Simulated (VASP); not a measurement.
**VN2: relaxation of cell and atoms with PBE**

Crystal: VN2.

```
V N
1.0
    -2.15075    2.15075    2.49135
     2.15075   -2.15075    2.49135
     2.15075    2.15075   -2.49135
V N
2 4
Direct
  0.25000 0.25000 0.00000
  0.75000 0.75000 0.00000
  0.11510 0.61510 0.73020
  0.61510 0.88490 0.50000
  0.88490 0.38490 0.26980
  0.38490 0.11510 0.50000
```

- Program: VASP 6.6.1
- Task: relaxation of cell and atoms
- Functional: PBE
- Potentials or basis: VASP PAW PBE potentials, release 64 (V_sv, N)
- Cutoff: 600 eV
- k mesh: 12 × 12 × 12
- Occupations: gaussian, width 0.1 eV
- Spin: no spin polarisation
- Dipole correction: no
- Further INCAR settings: ALGO = Normal; EDIFF = 1e-06; IBRION = 2; EDIFFG = -0.01; NSW = 80; ISIF = 3

| Item | Value |
| --- | --- |
| Relaxed volume | 7.69 Å³/atom |
| Relaxed cell | a = 3.931 Å, b = 3.931 Å, c = 3.931 Å, α = 113.55°, β = 113.55°, γ = 101.59° |
| Space group after relaxing (to 0.1 Å) | I4/mcm (No. 140) |
| Energy gained by relaxing | 1.1 meV/atom |
| Ionic steps | 6 |
| Pressure after relaxing | 0.0 GPa |
| Band gap on the k mesh | zero (bands 23 and 24 overlap by 0.39 eV) |

Step by step:
| step | energy change (eV) | largest force (eV/Å) | pressure (GPa) | volume (Å³) |
| --- | --- | --- | --- | --- |
| 1 | 0.0000 | 0.3666 | -0.52 | 46.10 |
| 2 | 0.0041 | 0.5098 | 2.57 | 45.93 |
| 3 | -0.0062 | 0.0002 | 0.79 | 46.02 |
| 4 | -0.0065 | 0.0090 | -0.69 | 46.24 |
| 5 | -0.0067 | 0.0059 | -0.13 | 46.15 |
| 6 | -0.0068 | 0.0015 | 0.00 | 46.13 |

Final structure:
```yaml
crystal:
  lattice:
    - [-2.15422, 2.15422, 2.48494]
    - [2.15422, -2.15422, 2.48494]
    - [2.15422, 2.15422, -2.48494]
  atoms:
    - { symbol: V, position: [0.25000, 0.25000, 0.00000] }
    - { symbol: V, position: [0.75000, 0.75000, 0.00000] }
    - { symbol: N, position: [0.11372, 0.61372, 0.72744] }
    - { symbol: N, position: [0.61372, 0.88628, 0.50000] }
    - { symbol: N, position: [0.88628, 0.38628, 0.27256] }
    - { symbol: N, position: [0.38628, 0.11372, 0.50000] }
```

Levels at points of the mesh, in eV from the Fermi level:
```
           k point  band 19  band 20  band 21  band 22  band 23  band 24  band 25  band 26  band 27
(0.00, 0.00, 0.00)    -3.23    -2.92    -2.65    -2.55    -2.55     0.75     0.95     0.95     1.29
(0.50, 0.00, 0.00)    -3.35    -3.35    -3.11    -3.11     0.15     0.15     0.73     0.73     1.03
(0.50, 0.50, 0.00)    -4.85    -4.61    -2.75    -2.60    -1.32     0.00     0.83     1.10     1.82
(0.50, 0.50, 0.50)    -4.67    -2.05    -2.05    -0.25    -0.19    -0.15    -0.05     0.02     1.86
```

Run time: 5.9 min on 1 thread of Intel(R) Xeon(R) 6975P-C (Granite Rapids) (shared host), peak memory 0.34 GiB.

Caveat: the run has no spin polarisation. With open d or f shells a metallic result of PBE can be an artefact of self-interaction; +U or a hybrid may open a gap.
